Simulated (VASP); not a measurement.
Input of a VASP 6.6.1 run:

The input INCAR:

```
SYSTEM = MgAl35N36
PREC = Accurate ; ENCUT = 520
EDIFF = 1E-7 ; ISMEAR = -1
SIGMA = 0.01 ; LREAL = Auto
LASPH = .True. ; NELM = 150
ALGO = Normal ; ISIF = 2
LWAVE = .False. ; LCHARG = .True.
ISPIN = 2 ; MAGMOM = 0 0 0 0 0 0 0 0 0 0 0 0 0 0 0 0 0 0 0 0 0 0 0 0 0 0 0 0 0 0 0 0 0 0 0 0.02 0.02 0.01 0.01 0.17 0.04 0.06 0.01 0.01 0.01 0.01 0.01 0.09 0.03 0.01 0.01 0.26 0.04 0.06 0.25 0.17 0.04 0.05 0.02 0.04 0 0.01 0 0.09 0.03 0.01 0.01 0.02 0.02 0.01 0.01 0.02
LORBIT = 11 ; NUPDOWN = 2.0
GGA = PE ; LELF = .True.
LVHAR = .True. ; NELECT = 286.0
NBANDS = 190 ; LUSENCCL = .False.
```

KPOINTS

```
Automatic mesh
0
Gamma
  1 1 1
  0.25 0.25 0.25
```

Contents of POSCAR:

```
MgAl35N36
1.0
    9.3892708692      0.0000000866      0.0000000000
   -4.6946355096      8.1313470524      0.0000000000
    0.0000000000      0.0000000000     10.0348065929
Al N Mg
35 36 1
Direct
    0.2222165726      0.1102956936      0.2488912479
    0.1087215950      0.2196671550      0.4999735167
    0.2219786593      0.1103591896      0.7497797646
    0.1104590036      0.2201428796      0.9991191741
    0.2198844018      0.4419668576      0.2476111584
    0.1106364647      0.5566998284      0.5008597372
    0.2188312020      0.4422006155      0.7507100598
    0.1106634624      0.5560140533      0.9989662926
    0.2224315161      0.7774893992      0.2493442053
    0.1113866469      0.8889031700      0.4993931691
    0.2223174949      0.7778779797      0.7498365742
    0.1114022395      0.8886246997      0.9997028635
    0.5564357357      0.1106968680      0.2486265755
    0.4426650689      0.2183650038      0.5011848166
    0.5563808162      0.1110796660      0.7498955453
    0.4435247696      0.2199712906      0.9986757222
    0.5570955029      0.4425639667      0.2458587602
    0.5574400902      0.4423273491      0.7510668275
    0.4444430477      0.5553349292      0.9992799656
    0.5575299244      0.7793996508      0.2477352591
    0.4435967158      0.8894237815      0.5004112149
    0.5578295050      0.7810452095      0.7508557881
    0.4440578264      0.8891291730      0.9991411133
    0.8891887613      0.1108939358      0.2491187085
    0.7782259500      0.2217676480      0.4996908634
    0.8889305511      0.1112119028      0.7497830264
    0.7781075126      0.2219330228      0.9996742003
    0.8890106920      0.4436400433      0.2486412400
    0.7816238522      0.5578666546      0.5010313583
    0.8889258275      0.4436685028      0.7499786850
    0.7795943547      0.5562460748      0.9989741521
    0.8898439778      0.7779667747      0.2490250845
    0.7803234450      0.8912725705      0.5001159296
    0.8897653241      0.7782193580      0.7498354359
    0.7795366525      0.8895215061      0.9991032678
    0.2220794045      0.1111634724      0.4400304609
    0.1110542439      0.2203506270      0.1888559723
    0.2218753490      0.1104950322      0.9397463195
    0.1111282804      0.2214282899      0.6904928949
    0.2048996973      0.4353516537      0.4362080432
    0.1114106558      0.5556788848      0.1892596466
    0.2216174274      0.4438877324      0.9419921223
    0.1113524386      0.5555075396      0.6908481768
    0.2222047409      0.7780085869      0.4403779271
    0.1118474435      0.8883034583      0.1901062776
    0.2223626546      0.7780297277      0.9400775444
    0.1116865864      0.8885639426      0.6897976196
    0.5559573197      0.1112993160      0.4394579909
    0.4442224327      0.2203186961      0.1888606197
    0.5559545880      0.1111461624      0.9400032467
    0.4446007290      0.2214002007      0.6908561538
    0.5655040306      0.4348970199      0.4352908069
    0.4447966889      0.5547400201      0.1920596033
    0.5558637301      0.4440627197      0.9423232959
    0.4449111031      0.5553631070      0.7049245137
    0.5645840537      0.7947457436      0.4365280604
    0.4444961662      0.8885131341      0.1894789698
    0.5560295082      0.7782806192      0.9422082183
    0.4448930419      0.8888608417      0.6906918512
    0.8886554694      0.1112789614      0.4394636330
    0.7783311224      0.2217076020      0.1900097933
    0.8887118908      0.1111689915      0.9397796063
    0.7781614002      0.2219595844      0.6898319494
    0.8889589422      0.4441626695      0.4394960237
    0.7797232143      0.5559151496      0.1892174144
    0.8888666413      0.4440893805      0.9399819800
    0.7786766673      0.5554350719      0.6908337730
    0.8892568628      0.7782118766      0.4400869992
    0.7794260377      0.8887165394      0.1891754405
    0.8894140719      0.7779145146      0.9399756291
    0.7788172144      0.8889727058      0.6906968576
    0.4437939264      0.5557139374      0.4951248844
```

Potentials or basis: VASP PAW PBE potentials, release 64 (Al, N, Mg).

Command:

```console
$ cat potpaw_PBE.64/Al/POTCAR potpaw_PBE.64/N/POTCAR potpaw_PBE.64/Mg/POTCAR > POTCAR
$ mpirun -np 1 vasp_std > vasp.out
```

Problem. What does it give for the largest force?

Solution. 0.180 eV/Å.

Forces on the atoms (eV/Å):
```
Al   0.069 -0.018  0.025
Al   0.147 -0.022  0.090
Al   0.023 -0.020 -0.015
Al  -0.041  0.038 -0.046
Al  -0.011  0.082 -0.056
Al  -0.094 -0.032 -0.043
Al   0.030  0.008  0.011
Al  -0.014  0.033  0.023
Al   0.039 -0.016 -0.030
Al  -0.037  0.028  0.002
Al   0.037  0.002  0.018
Al  -0.012 -0.003 -0.002
Al  -0.010  0.008  0.033
Al   0.028  0.126 -0.092
Al   0.016 -0.018  0.002
Al  -0.016  0.047  0.015
Al   0.040 -0.002  0.100
Al   0.033  0.020 -0.026
Al  -0.009  0.002  0.004
Al  -0.040  0.006 -0.041
Al  -0.036  0.107  0.023
Al   0.007  0.009 -0.003
Al  -0.047  0.036  0.018
Al  -0.025 -0.013 -0.071
Al  -0.130  0.091 -0.005
Al   0.017 -0.012  0.021
Al  -0.038  0.022  0.005
Al   0.044  0.002  0.042
Al  -0.026 -0.124 -0.054
Al   0.013  0.008 -0.015
Al  -0.007  0.011 -0.006
Al   0.049 -0.051  0.012
Al   0.103 -0.120  0.085
Al   0.050 -0.042  0.003
Al   0.003  0.001 -0.007
N   -0.007 -0.039  0.005
N   -0.037  0.009  0.049
N    0.040 -0.024  0.014
N   -0.045  0.009 -0.022
N   -0.039  0.022 -0.015
N   -0.024 -0.005  0.000
N    0.038 -0.026  0.007
N   -0.029  0.003 -0.001
N    0.061 -0.044 -0.012
N   -0.057  0.030 -0.002
N    0.026 -0.042 -0.013
N   -0.052  0.021 -0.003
N    0.057 -0.070  0.010
N   -0.049 -0.001 -0.011
N    0.053 -0.039 -0.014
N   -0.036  0.003  0.028
N   -0.057 -0.008  0.079
N   -0.047  0.025  0.007
N    0.031 -0.034 -0.003
N   -0.013 -0.027 -0.014
N   -0.024  0.012 -0.055
N   -0.030  0.000 -0.010
N    0.040 -0.035 -0.015
N   -0.040  0.001 -0.004
N    0.018 -0.008 -0.034
N   -0.011  0.008  0.001
N    0.048 -0.020  0.011
N   -0.015  0.007 -0.002
N    0.046 -0.006  0.020
N   -0.061  0.029 -0.044
N    0.028 -0.031 -0.001
N   -0.041  0.037  0.027
N    0.005  0.043  0.008
N   -0.040  0.042  0.013
N    0.023 -0.002  0.000
N   -0.056  0.035 -0.036
Mg   0.142 -0.072  0.009
```

Caveat: the k points lie up to 0.39 Å⁻¹ apart; the cell carries a net charge on a neutralising background, which shifts energy and pressure; the total moment is fixed, so each spin has its own Fermi level and the state may be an excited one.

Run time: the PBE single point behind this (72 atoms in its input) took 11 min (wall time) on one NVIDIA H100 GPU, with one MPI rank of AMD EPYC 7R13 (Zen 3). The host and GPU were shared with other jobs.
